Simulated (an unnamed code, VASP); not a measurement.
La4H in VASP and in the unnamed code

The input INCAR:

```
SYSTEM = La4H
PREC = Accurate
ENCUT = 600
EDIFF = 1E-7
ISMEAR = 0
SIGMA = 0.1
LREAL = .FALSE.
LASPH = .TRUE.
NELM = 100
ALGO = Normal
ISIF = 3
LWAVE = .FALSE.
LCHARG = .FALSE.
GGA = PE
IBRION = 2
NSW = 100
EDIFFG = -0.01
```

The input KPOINTS:

```
Automatic mesh
0
G
  6 6 6
  0 0 0
```

POSCAR

```
La4H
1.0
    5.9485410056      0.0000000000      0.0000000000
    0.0000000000      5.9485410056      0.0000000000
    0.0000000000      0.0000000000      5.9485410056
La H
4 1
Direct
    0.5000000000      0.5000000000      0.5000000000
    0.0000000000      0.5000000000      0.5000000000
    0.5000000000      0.0000000000      0.5000000000
    0.5000000000      0.5000000000      0.0000000000
    0.0000000000      0.0000000000      0.0000000000
```

Input for the unnamed code:

```yaml
crystal:
  lattice:
    - [5.9485410056, 0.0, 0.0]
    - [0.0, 5.9485410056, 0.0]
    - [0.0, 0.0, 5.9485410056]
  atoms:
    - { symbol: La, position: [0.5, 0.5, 0.5] }
    - { symbol: La, position: [0.0, 0.5, 0.5] }
    - { symbol: La, position: [0.5, 0.0, 0.5] }
    - { symbol: La, position: [0.5, 0.5, 0.0] }
    - { symbol: H, position: [0.0, 0.0, 0.0] }
basis:
  ecutwfc: 420
kpoints:
  mp_grid: { grid: [6, 6, 6] }
hamiltonian:
  xc: pbe
scf:
  occupations: { method: gaussian, width: 0.1 }
output:
  forces: true
  stress: true
  eigenvalues: true
relax:
  adjacent_minimum: "off"
  f_tol: 0.01
  max_steps: 80
  cell: { stress_tol: 0.05 }
```

Change from the starting cell: species swapped into the Mn4N type (Pm-3m, No. 221).

Alike in both runs: task relaxation of cell and atoms; functional PBE; k mesh 6 × 6 × 6; occupations gaussian, width 0.1 eV; no spin polarisation.

|  | VASP | unnamed code |
| --- | --- | --- |
| version | VASP 6.6.1 | unnamed code |
| potentials or method | VASP PAW PBE potentials, release 64 (La, H) | scalar-relativistic, plane waves, PAW |
| plane-wave cutoff (eV) | 600 | 420 |
| valence electrons in the cell | 45 | 45 |

|  | VASP | unnamed code | unnamed code less VASP |
| --- | --- | --- | --- |
| gap on the k mesh at the Fermi level, each at its own relaxed structure (eV) | none | none | - |
| relaxed volume (Å³/atom) | 42.51 | 42.55 | +0.032 |
| relaxed length of the cell vector where the two differ most in proportion (Å) | 5.968 | 5.970 | +0.0015 |

A gap of «none» marks a metal or a gap that the smearing closes.

Neither program's run includes spin-orbit coupling.

Run times:

- unnamed code: 28 s of wall time on 1 thread of an Intel Xeon Platinum 8488C (Sapphire Rapids), started by `dft run input.yaml --threads 1 --pin off --max-ram 2048MiB --backend cpu --events-out ev --progress --plain --runs-dir out`.

Each run was timed once on a host shared with other jobs, which can slow it. The unnamed code's time covers its whole relaxation, of 4 steps. The unnamed code was a development build. These times show the scale of the cost.
